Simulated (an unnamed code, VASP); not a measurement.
**One calculation of PtSe2, two programs**

File POSCAR:

```
PtSe2
1.0
    3.7768429078      0.0000000000      0.0000000000
   -1.8884214539      3.2708419042      0.0000000000
    0.0000000000      0.0000000000     30.0620632936
Pt Se
1 2
Direct
    0.0000000000      0.0000000000      0.2993806484
    0.3333333333      0.6666666667      0.3419396799
    0.6666666667      0.3333333333      0.2568216169
```

INCAR.step1

```
SYSTEM = PtSe2
ALGO     = Normal         ! electronic algorithm
DIPOL    = 0.5 0.5 0.299
EDIFF    = 1E-4           ! SCF threshold, eV
ENCUT    = 520            ! plane-wave cutoff, eV
GGA      = PE             ! functional
GGA_COMPAT= .FALSE.      
IDIPOL   = 3            
ISMEAR   = 0              ! smearing method
KPAR     = 4            
LASPH    = .TRUE.         ! aspherical terms in the spheres
LCHARG   = .FALSE.        ! write CHGCAR
LDIPOL   = .TRUE.       
LMAXMIX  = 4              ! l up to which the mixer works
LREAL    = .FALSE.        ! projectors in reciprocal space
LSORBIT  = .TRUE.         ! spin-orbit coupling
LWAVE    = .TRUE.         ! write WAVECAR
MAGMOM   = 0 0 0 0 0 0 0 0 0 ! initial moments
NBANDS   = 35             ! bands
NELM     = 150            ! most SCF steps
PREC     = Accurate       ! precision mode
SIGMA    = 0.01           ! smearing width, eV
```

INCAR.step2

```
SYSTEM = PtSe2
ALGO     = Normal         ! electronic algorithm
DIPOL    = 0.5 0.5 0.299
EDIFF    = 1E-6           ! SCF threshold, eV
ENCUT    = 520            ! plane-wave cutoff, eV
GGA_COMPAT= .FALSE.      
IDIPOL   = 3            
ISIF     = 2              ! what is computed and relaxed
ISMEAR   = 0              ! smearing method
ISTART   = 1            
KPAR     = 4            
LASPH    = .TRUE.         ! aspherical terms in the spheres
LCHARG   = .FALSE.        ! write CHGCAR
LDIPOL   = .TRUE.       
LMAXMIX  = 4              ! l up to which the mixer works
LMIXTAU  = .TRUE.       
LORBIT   = 11             ! projections on sites
LORBMOM  = .TRUE.       
LREAL    = .FALSE.        ! projectors in reciprocal space
LSORBIT  = .TRUE.         ! spin-orbit coupling
LWAVE    = .FALSE.        ! write WAVECAR
MAGMOM   = 0 0 0 0 0 0 0 0 0 ! initial moments
METAGGA  = R2SCAN         ! meta-GGA
NBANDS   = 35             ! bands
NELM     = 150            ! most SCF steps
PREC     = Accurate       ! precision mode
SIGMA    = 0.01           ! smearing width, eV
```

File KPOINTS:

```
k-points
0
G
  12 12 1
  0 0 0
```

Input for the unnamed code:

```yaml
crystal:
  lattice:
    - [3.7768429078, 0.0, 0.0]
    - [-1.8884214539, 3.2708419042, 0.0]
    - [0.0, 0.0, 30.0620632936]
  atoms:
    - { symbol: Pt, position: [0.0, 0.0, 0.2993806484] }
    - { symbol: Se, position: [0.3333333333, 0.6666666667, 0.3419396799] }
    - { symbol: Se, position: [0.6666666667, 0.3333333333, 0.2568216169] }
  periodic: [true, true, false]
kpoints:
  mp_grid: { grid: [12, 12, 1] }
  band_path:
    path:
      - [0.0, 0.0, 0.0]
      - [0.5, 0.0, 0.0]
      - [0.3333333333, 0.3333333333, 0.0]
      - [0.2, 0.0, 0.0]
      - [0.140625, 0.145833, 0.0]
      - [0.0, 0.234375, 0.0]
    npoints: 1
hamiltonian:
  xc: r2scan
scf:
  occupations: { method: fixed }
  n_extra_bands: 8
magnetization:
  noncollinear: true
  spin_orbit: true
output:
  forces: true
  stress: true
  eigenvalues: true
  write_density: true
  write_potential: true
  elf: true
  volumetric_format: npy
```

Change from the starting cell: hydrostatic strain +2.0%.

Alike in both runs: task single point; functional r2SCAN; k mesh 12 × 12 × 1; non-collinear spin, spin-orbit coupling.

|  | VASP | unnamed code |
| --- | --- | --- |
| version | VASP 6.6.1 | unnamed code |
| potentials or method | VASP PAW PBE potentials, release 64 (Pt, Se) | plane waves, PAW |
| plane-wave cutoff (eV) | 520 | 500 |
| occupations | gaussian, width 0.01 eV | fixed |
| valence electrons in the cell | 22 | 50 |

```csv
,VASP,unnamed code,unnamed code less VASP
rms of the force components (eV/Å),0.018,0.007,-0.0106
```

VASP's potentials were made for PBE, not for r2SCAN. Atom by atom the forces differ by 0.011 eV/Å (rms over components). VASP's potentials hold 22 valence electrons a cell and the unnamed code's 50, so a difference there can come from the potentials and not from the codes. The unnamed code's warnings: xc potential rough in thin density.

Run times:

|  | unnamed code | VASP |
| --- | --- | --- |
| wall time | 13 s | not given |
| run on | 2 threads | 4 cores (one MPI rank each) |
| processor | AMD EPYC 7R13 (Zen 3) | virtual AMD Turin |
| GPUs | 1 NVIDIA H100 GPU | none |
| launch command | not recorded | `mpirun -np 4 vasp_ncl > vasp.out` |

Each run was timed once on a host shared with other jobs, which can slow it. A run may also have computed things that aren't shown. The unnamed code was a development build. These times show the scale of the cost.
